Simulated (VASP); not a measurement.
# H6CSO in VASP: notebook, part 4 of 4

VASP 6.6.1. The steps go on from the part before.

## Step 6: Single point, PBE

Contents of INCAR:

```
SYSTEM = H6CSO
ALGO = Normal
EDIFF = 1E-6
ENCUT = 520
GGA = PE
ISIF = 2
ISMEAR = -1
LASPH = .True.
LCHARG = .False.
LREAL = Auto
LWAVE = .False.
NBANDS = 68
NELM = 80
PREC = Accurate
SIGMA = 0.05
```

Contents of KPOINTS:

```
k-points
0
Gamma
  1 1 1
  0 0 0
```

Contents of POSCAR:

```
H6CSO
1.0
    7.9791120000      0.0000000000      0.0000000000
    0.0000000000      7.9791120000      0.0000000000
    0.0000000000      0.0000000000      7.9791120000
S H C O
4 24 4 4
Direct
    0.6837227000      0.2931779877      0.7060560122
   -0.0844329544      0.4157981490      0.2489500085
    0.6768547678      1.0827144675      0.2409917294
    0.0654960101      0.7503090569      0.9890448962
    0.6159958652      0.2216537379      0.5605761644
    0.6266737451      0.1539645013      0.7806006483
    0.0407062841      0.5106081980      0.2036066169
   -0.0240628280      0.3377568832      0.3851180432
    0.7554474734      0.9507072968      0.3033044279
    0.8008660613      1.1493885535      0.1645045213
    0.1298515424      0.6149556492      0.8937711364
    0.2011878013      0.8542178628      0.9848589668
    0.5321519487      0.7860774482      1.0232466971
    0.4958947813      0.4663802188      0.9051508489
    0.6725936420      0.6561507095      0.8777919147
    0.5038781258      0.7710005825      0.8044378873
    0.1865245155      0.1082075299      0.1909485667
    0.4387204992      0.0096877948      0.0442279793
    0.3674093057      0.2493886538      0.1495153847
    0.1771375060      0.2593521685      0.0299030769
    1.0747937866      0.6072354919      0.6248189022
    0.9712358969      0.9182726098      0.5136661824
    0.9210548743      0.7314473089      0.7090137349
    0.8843590615      0.6115467486      0.5137037806
    0.2679621492      0.0688923780      0.6694228631
   -0.0200899549      0.1358547167      0.6667784586
    0.2941806056      0.2589761868      0.5185414116
    0.2251503676      0.2810337792      0.7225741411
    0.5484319558      0.7014815684      0.9200522564
    0.2680373455      0.1710215372      0.0952361616
    0.9709225789      0.6798250231      0.5897022125
    0.2163649288      0.1895699672      0.6196052894
    0.4518171947      0.5623182129      0.9663857331
    0.3387845665      0.0416337056     -0.0112794506
    1.0277208792      0.8122207083      0.4839260309
    0.0448546154      0.1679510201      0.5628195218
```

Potentials or basis: VASP PAW PBE potentials, release 64 (S, H, C, O).

Launch:

```console
$ cat potpaw_PBE.64/S/POTCAR potpaw_PBE.64/H/POTCAR potpaw_PBE.64/C/POTCAR potpaw_PBE.64/O/POTCAR > POTCAR
$ mpirun -np 1 vasp_gam > vasp.out
```

OUTCAR:

```text
SYSTEM = H6CSO
   EDIFF = 1E-6
   ENCUT = 520
   GGA = PE
   ISIF = 2
   ISMEAR = -1
   LASPH = .True.
   LREAL = Auto
   NELM = 80
   PREC = Accurate

 ion  position               nearest neighbor table
   1  0.684  0.293  0.706-   6 1.34   5 1.40
   2  0.916  0.416  0.249-   7 1.30   8 1.34
   3  0.677  0.083  0.241-  10 1.28   9 1.32
   4  0.065  0.750  0.989-  12 1.36  11 1.42
   5  0.616  0.222  0.561-   1 1.40
   6  0.627  0.154  0.781-   1 1.34
   7  0.041  0.511  0.204-   2 1.30
   8  0.976  0.338  0.385-   2 1.34
[... 329 lines left out ...]
  Total        6.9360919      1.6895866      1.2943206      2.4302354     -0.6064016      1.2679678
  in kB       21.8756888      5.3287747      4.0821480      7.6647015     -1.9125255      3.9990343
  external PRESSURE =      10.4288705 kB  Pullay stress =       0.0000000 kB

 VOLUME and BASIS-vectors are now :
 -----------------------------------------------------------------------------
  energy-cutoff  :      520.00
  volume of cell :      508.00
      direct lattice vectors                 reciprocal lattice vectors
     7.979112000  0.000000000  0.000000000     0.125327229  0.000000000  0.000000000
     0.000000000  7.979112000  0.000000000     0.000000000  0.125327229  0.000000000
     0.000000000  0.000000000  7.979112000     0.000000000  0.000000000  0.125327229

 POSITION                                       TOTAL-FORCE (eV/Angst)
 -----------------------------------------------------------------------------------
      5.45550      2.33930      5.63370        -0.578112     -0.682167     -1.008715
      7.30541      3.31770      1.98640        -1.647244     -0.532663     -0.368379
      5.40070      0.65999      1.92290        -2.632650     -0.579498      0.924641
      0.52260      5.98680      7.89170        -0.053352     -1.075032     -0.275298
      4.91510      1.76860      4.47290         0.554127      0.781612      0.564282
      5.00030      1.22850      6.22850        -0.070481     -0.140545      0.562707
[... 28 lines left out ...]
      0.22119      6.48080      3.86130         0.150483      1.034590     -0.218492
      0.35790      1.34010      4.49080        -0.154827     -0.275174      1.350640
 -----------------------------------------------------------------------------------
    total drift:                               -0.007895      0.000797     -0.001487

  FREE ENERGIE OF THE ION-ELECTRON SYSTEM (eV)
  ---------------------------------------------------
  free  energy   TOTEN  =      -165.1597082583 eV

  energy  without entropy=     -165.1597082582  energy(sigma->0) =     -165.15970826
```

OSZICAR:

```text
N       E                     dE             d eps       ncg     rms          rms(c)
DAV:   1     0.672614680787E+03    0.67261E+03   -0.41775E+04   136   0.113E+03
DAV:   2    -0.848135959437E+02   -0.75743E+03   -0.72597E+03   184   0.249E+02
DAV:   3    -0.176241188344E+03   -0.91428E+02   -0.90936E+02   168   0.947E+01
DAV:   4    -0.178572399826E+03   -0.23312E+01   -0.23242E+01   176   0.171E+01
DAV:   5    -0.178627993987E+03   -0.55594E-01   -0.55560E-01   176   0.254E+00    0.291E+01
DAV:   6    -0.167313903706E+03    0.11314E+02   -0.22214E+01   176   0.168E+01    0.157E+01
DAV:   7    -0.165409623590E+03    0.19043E+01   -0.42605E+00   176   0.740E+00    0.712E+00
DAV:   8    -0.165175377416E+03    0.23425E+00   -0.11412E+00   176   0.463E+00    0.154E+00
DAV:   9    -0.165154370239E+03    0.21007E-01   -0.13350E-01   168   0.177E+00    0.892E-01
DAV:  10    -0.165161495458E+03   -0.71252E-02   -0.98949E-02   160   0.109E+00    0.457E-01
DAV:  11    -0.165158929947E+03    0.25655E-02   -0.17242E-02   200   0.560E-01    0.253E-01
DAV:  12    -0.165160091567E+03   -0.11616E-02   -0.58749E-03   152   0.281E-01    0.136E-01
DAV:  13    -0.165159749244E+03    0.34232E-03   -0.21796E-03   184   0.243E-01    0.683E-02
DAV:  14    -0.165159797957E+03   -0.48714E-04   -0.82085E-04   144   0.113E-01    0.566E-02
DAV:  15    -0.165159707572E+03    0.90385E-04   -0.16921E-04   168   0.616E-02    0.216E-02
DAV:  16    -0.165159707541E+03    0.31405E-07   -0.66443E-05   160   0.298E-02    0.112E-02
DAV:  17    -0.165159708258E+03   -0.71765E-06   -0.50933E-06   152   0.984E-03
   1 F= -.16515971E+03 E0= -.16515971E+03  d E =-.873690E-10
```

stdout:

```text
POSCAR found type information on POSCAR S H C O
 POSCAR found :  4 types and      36 ions
 scaLAPACK will be used
 LDA part: xc-table for (Slater+PW92), standard interpolation
 POSCAR, INCAR and KPOINTS ok, starting setup
 FFT: planning ... GRIDC
 FFT: planning ... GRID_SOFT
 FFT: planning ... GRID
 WAVECAR not read
 entering main loop
```

Wall time 74 s (1 thread of Intel Xeon Platinum 8259CL at 2.50GHz (Skylake/Cascade Lake), shared host); peak memory 0.46 GiB.

What came out:

| Quantity | Value |
| --- | --- |
| Free energy | -165.1597 eV |
| Pressure | 1.0 GPa |
| Largest force | 2.850 eV/Å |
| Band gap on the k mesh | 3.78 eV |

Forces on the atoms (eV/Å):
```
S   -0.578 -0.682 -1.009
S   -1.647 -0.533 -0.368
S   -2.633 -0.579  0.925
S   -0.053 -1.075 -0.275
H    0.554  0.782  0.564
H   -0.070 -0.141  0.563
H    1.232  0.819  0.051
H    0.458 -0.075  0.200
H    0.578 -0.577  0.058
H    1.865  0.693 -0.896
H   -0.165  1.356  0.829
H    0.161 -0.177 -0.166
H    0.955  0.573  0.597
H   -0.138 -0.139 -0.151
H    0.286  0.657  0.893
H   -0.301 -0.432  0.481
H    0.634  0.404 -0.030
H    1.450 -0.466  0.695
H   -0.136 -0.118  0.171
H    0.965 -0.906 -0.083
H    1.410 -1.171  0.232
H    0.586 -0.500 -0.151
H   -0.236 -0.315 -0.442
H   -0.863 -0.950  0.060
H    0.066  0.569 -0.697
H    0.494  0.672 -1.224
H   -0.884 -1.417  0.682
H   -0.355 -0.068  0.227
C    0.063  0.039 -1.923
C   -1.412  0.104  0.071
C   -1.022  1.882  0.111
C    0.832  0.751 -0.317
O   -0.731 -0.953 -0.056
O   -1.362  1.213 -0.753
O    0.150  1.035 -0.218
O   -0.155 -0.275  1.351
```

Stress tensor (GPa, compression positive):
```
 2.19  0.77  0.40
 0.77  0.53 -0.19
 0.40 -0.19  0.41
```

Caveat: the k points lie up to 0.79 Å⁻¹ apart; the atoms stand as in a frame of molecular dynamics.

## Step 7: Single point, PBE

Contents of INCAR:

```
SYSTEM = H6CSO
ALGO = Normal
EDIFF = 1E-6
ENCUT = 520
GGA = PE
ISIF = 2
ISMEAR = -1
LASPH = .True.
LCHARG = .True.
LELF = .True.
LREAL = Auto
LVHAR = .True.
LWAVE = .False.
NBANDS = 68
NELM = 60
PREC = Accurate
SIGMA = 0.05
```

KPOINTS is that of step 6.

Contents of POSCAR:

```
H6CSO
1.0
    7.9791120000      0.0000000000      0.0000000000
    0.0000000000      7.9791120000      0.0000000000
    0.0000000000      0.0000000000      7.9791120000
S H C O
4 24 4 4
Direct
    0.6627554545      0.2904333214      0.7083369678
   -0.0721634187      0.4529827379      0.2450648644
    0.6357474366      1.0851082176      0.2242730770
    0.0846710762      0.7616511712      0.9602196335
    0.5671433112      0.2519202638      0.5750013285
    0.5680080691      0.1641912032      0.7811395554
   -0.1042722549      0.6221619649      0.2278825012
   -0.0177714011      0.4075641500      0.0864131247
    0.7889474418      1.0114158067      0.2030927752
    0.6880715548      1.2272292957      0.1538015759
    0.2200996803      0.6483929540      0.9601695026
    0.1689411052      0.8460715929      1.0729640090
    0.5513144821      0.7672282329      1.0271067758
    0.4952430797      0.4649890865      0.8659359588
    0.7076476681      0.6466258401      0.9028322951
    0.5594983502      0.7583425324      0.7992994709
    0.2428465724      0.1710340700      0.1891689201
    0.4600637264      0.0631273254      0.0392524882
    0.2615704605      0.2929398660      0.0035091624
    0.1036832169      0.1197501677      0.0212554981
    0.9825780112      0.5396339843      0.5279033557
    1.0214419850      0.8842462670      0.4794769142
    0.9861373045      0.6604118353      0.7130492716
    0.8238510752      0.6820433151      0.5617291749
    0.2781011220      0.1299267387      0.7045019546
    0.0005639725      0.2171294249      0.4711802516
    0.3127791664      0.1801704250      0.4722455331
    0.2195106423      0.3311270728      0.6100929527
    0.5774452094      0.6868558807      0.9168438794
    0.2355149295      0.1680387492      0.0491157412
    0.9555574605      0.6571658601      0.5747381413
    0.2210396345      0.1923772971      0.5872833969
    0.4645880394      0.5528058761      0.9433380557
    0.3580473617      0.0590040596     -0.0196763750
    1.0620730728      0.7641577158      0.4854299576
    0.0505194062      0.1400155807      0.5569792729
```

Potentials or basis: VASP PAW PBE potentials, release 64 (S, H, C, O).

Launch:

```console
$ cat potpaw_PBE.64/S/POTCAR potpaw_PBE.64/H/POTCAR potpaw_PBE.64/C/POTCAR potpaw_PBE.64/O/POTCAR > POTCAR
$ mpirun -np 1 vasp_gam > vasp.out
```

OUTCAR:

```text
SYSTEM = H6CSO
   EDIFF = 1E-6
   ENCUT = 520
   GGA = PE
   ISIF = 2
   ISMEAR = -1
   LASPH = .True.
   LREAL = Auto
   NELM = 60
   PREC = Accurate

 ion  position               nearest neighbor table
   1  0.663  0.290  0.708-   5 1.34   6 1.39
   2  0.928  0.453  0.245-   7 1.38   8 1.39
   3  0.636  0.085  0.224-  10 1.33   9 1.37
   4  0.085  0.762  0.960-  12 1.31  11 1.41
   5  0.567  0.252  0.575-   1 1.34
   6  0.568  0.164  0.781-   1 1.39
   7  0.896  0.622  0.228-   2 1.38
   8  0.982  0.408  0.086-   2 1.39
   9  0.789  0.011  0.203-   3 1.37
  10  0.688  0.227  0.154-   3 1.33
[... 16 lines left out ...]
  27  0.313  0.180  0.472-  32 1.18
  28  0.220  0.331  0.610-  32 1.12
  29  0.577  0.687  0.917-  15 1.09  16 1.11  13 1.11  33 1.41
  30  0.236  0.168  0.049-  19 1.08  17 1.12  20 1.14  34 1.42
  31  0.956  0.657  0.575-  21 1.03  24 1.07  23 1.13  35 1.40
  32  0.221  0.192  0.587-  28 1.12  25 1.15  27 1.18  36 1.44
  33  0.465  0.553  0.943-  14 0.97  29 1.41
  34  0.358  0.059  0.980-  18 0.94  30 1.42
  35  0.062  0.764  0.485-  22 1.01  31 1.40
  36  0.051  0.140  0.557-  26 1.00  32 1.44

  LATTYP: Found a simple cubic cell.
[... 234 lines left out ...]
  band No.  band energies     occupation
      1     -22.4378      2.00000
      2     -22.2495      2.00000
      3     -22.1017      2.00000
      4     -21.6912      2.00000
      5     -15.8872      2.00000
      6     -15.4540      2.00000
[... 48 lines left out ...]
     55       4.1208      0.00000
     56       4.3540      0.00000
 [bands above 56 left out]

------------------------ aborting loop because EDIFF is reached ----------------------------------------

  FORCE on cell =-STRESS in cart. coord.  units (eV):
  Direction    XX          YY          ZZ          XY          YZ          ZX
  --------------------------------------------------------------------------------------
  -------------------------------------------------------------------------------------
  Total       -0.8966972      3.4969130      1.5175621      2.5691562      2.6398312      3.2742897
  in kB       -2.8280867     11.0288879      4.7862279      8.1028426      8.3257440     10.3267579
  external PRESSURE =       4.3290097 kB  Pullay stress =       0.0000000 kB

 VOLUME and BASIS-vectors are now :
 -----------------------------------------------------------------------------
  energy-cutoff  :      520.00
  volume of cell :      508.00
      direct lattice vectors                 reciprocal lattice vectors
     7.979112000  0.000000000  0.000000000     0.125327229  0.000000000  0.000000000
     0.000000000  7.979112000  0.000000000     0.000000000  0.125327229  0.000000000
     0.000000000  0.000000000  7.979112000     0.000000000  0.000000000  0.125327229

 POSITION                                       TOTAL-FORCE (eV/Angst)
 -----------------------------------------------------------------------------------
      5.28820      2.31740      5.65190        -0.736362     -0.950635      0.183400
      7.40331      3.61440      1.95540        -0.110244     -0.413709     -0.479597
      5.07270      0.67909      1.78950         0.603444     -0.660089      0.561312
      0.67560      6.07730      7.66170         0.375722     -1.179658     -0.478427
      4.52530      2.01010      4.58800         0.154369      0.379918     -0.458576
      4.53220      1.31010      6.23280         0.577496      0.503577      0.210506
[... 28 lines left out ...]
      0.49529      6.09730      3.87330        -0.049305      1.974377     -0.974169
      0.40310      1.11720      4.44420         0.105489      0.133728     -0.812999
 -----------------------------------------------------------------------------------
    total drift:                                0.000188      0.002015      0.007395

  FREE ENERGIE OF THE ION-ELECTRON SYSTEM (eV)
  ---------------------------------------------------
  free  energy   TOTEN  =      -165.1564389012 eV

  energy  without entropy=     -165.1564389011  energy(sigma->0) =     -165.15643890
```

It took 85 s on 1 thread of Intel Xeon Platinum 8259CL at 2.50GHz (Skylake/Cascade Lake), shared host; peak memory 0.46 GiB.

Results:

- Free energy: -165.1564 eV
- Pressure: 0.4 GPa
- Largest force: 3.022 eV/Å
- Band gap on the k mesh: 3.65 eV

Forces on the atoms (eV/Å):
```
S   -0.736 -0.951  0.183
S   -0.110 -0.414 -0.480
S    0.603 -0.660  0.561
S    0.376 -1.180 -0.478
H    0.154  0.380 -0.459
H    0.577  0.504  0.211
H    0.516 -0.814 -0.441
H   -0.391  0.818  0.670
H   -0.400  0.114 -0.011
H    0.223  0.572 -0.075
H   -0.741  0.471 -0.257
H    0.425  0.698  0.848
H    0.694  0.132 -0.486
H    0.117 -0.642 -0.630
H    0.336 -0.223  0.689
H   -0.649  0.039  0.094
H    0.065  0.034 -0.393
H    1.670  0.119  1.293
H   -0.505  0.690 -0.159
H    1.214  0.507 -0.229
H    0.329 -2.426 -0.533
H    0.487 -1.254  0.646
H   -0.257 -0.069 -0.765
H   -0.948  0.291 -0.198
H   -0.915  0.286 -1.430
H    0.539 -0.565  0.866
H   -1.212 -0.352  1.313
H    0.110 -0.521  0.122
C   -0.104  0.779  0.164
C   -0.400 -0.598  1.019
C    0.440  1.762  1.992
C    1.277  0.928 -0.231
O   -0.508  0.000  0.206
O   -2.333 -0.560 -1.836
O   -0.049  1.974 -0.974
O    0.105  0.134 -0.813
```

Caveat: the k points lie up to 0.79 Å⁻¹ apart; the atoms stand as in a frame of molecular dynamics.

## Step 8: Summary

| cell | gap on the mesh (eV) | pressure (GPa) | largest force (eV/Å) |
| --- | --- | --- | --- |
| as given, atomic positions A | 3.80 | -0.5 | 1.91 |
| as given, atomic positions B | 4.09 | 1.2 | 2.40 |
| as given, atomic positions C | 3.98 | -0.2 | 2.54 |
| as given, atomic positions D | 3.88 | 1.1 | 2.74 |
| as given, atomic positions E | 3.78 | 1.0 | 2.85 |
| as given, atomic positions F | 3.65 | 0.4 | 3.02 |

Alike in all rows: task single point; level PBE; potentials or basis VASP PAW PBE potentials, release 64 (S, H, C, O); no spin polarisation; k mesh 1 × 1 × 1; cutoff (eV) 520; smearing fermi-dirac 0.05 eV.

Caveats: all runs use coarse meshes; the atoms stand as in a frame of molecular dynamics (at least some runs).

Absolute energies hang on the potentials; compare differences alone.
